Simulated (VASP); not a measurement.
Set up this calculation in VASP 6.6.1, as the native input.

- Task: relaxation of cell and atoms
- Functional: LDA
- Potentials or basis: VASP PAW LDA potentials, release 64 (Sn_d, O)
- Cutoff: 600 eV
- k mesh: 5 × 5 × 6
- Occupations: fermi-dirac, width 0.05 eV
- Spin: no spin polarisation
- Dipole correction: no
- Further INCAR settings: ALGO = Normal; EDIFF = 1e-06; IBRION = 2; EDIFFG = -0.01; NSW = 80; ISIF = 3

The structure of SnO2 lies in POSCAR:

```
SnO2
1.0
    4.7880040000      0.0000000000      0.0000000000
    0.0000000000      4.8665820000      0.0000000000
    0.0000000000      0.0000000000      3.2408980000
Sn O
2 4
Direct
    0.0000000000      0.0000000000      0.0000000000
    0.5000000000      0.5000000000      0.5000000000
    0.7081450000      0.6789580000      0.0000000000
    0.2081450000      0.8210420000      0.5000000000
    0.7918550000      0.1789580000      0.5000000000
    0.2918550000      0.3210420000      0.0000000000
```

One way to write it, as run:

INCAR

```
ALGO = Normal
EDIFF = 1E-6
EDIFFG = -0.01
ENCUT = 600
GGA = CA
IBRION = 2
ISIF = 3
ISMEAR = -1
LASPH = True
LCHARG = False
LREAL = False
LWAVE = False
NELM = 60
NSW = 80
PREC = Accurate
SIGMA = 0.05
```

KPOINTS

```
k-points
0
Gamma
  5 5 6
```

Potentials or basis: VASP PAW LDA potentials, release 64 (Sn_d, O).

The run is started by

```bash
$ cat potpaw_LDA.64/Sn_d/POTCAR potpaw_LDA.64/O/POTCAR > POTCAR
$ mpirun -np 1 vasp_std > vasp.out
```

Results of the run:

* Relaxed volume: 11.90 Å³/atom
* Relaxed cell: a = 4.729 Å, b = 4.726 Å, c = 3.196 Å, α = 90.00°, β = 90.00°, γ = 90.00°
* Space group after relaxing (to 0.1 Å): P4_2/mnm (No. 136)
* Energy gained by relaxing: 26.4 meV/atom
* Ionic steps: 22
* Pressure after relaxing: 0.0 GPa
* Band gap on the k mesh: 1.15 eV

Caveat: spin-orbit coupling is left out, which moves the levels of the heavy elements.

It took 14 min on 1 thread of Intel(R) Xeon(R) Platinum 8259CL CPU @ 2.50GHz (Skylake/Cascade Lake) (shared host), peak memory 0.24 GiB.
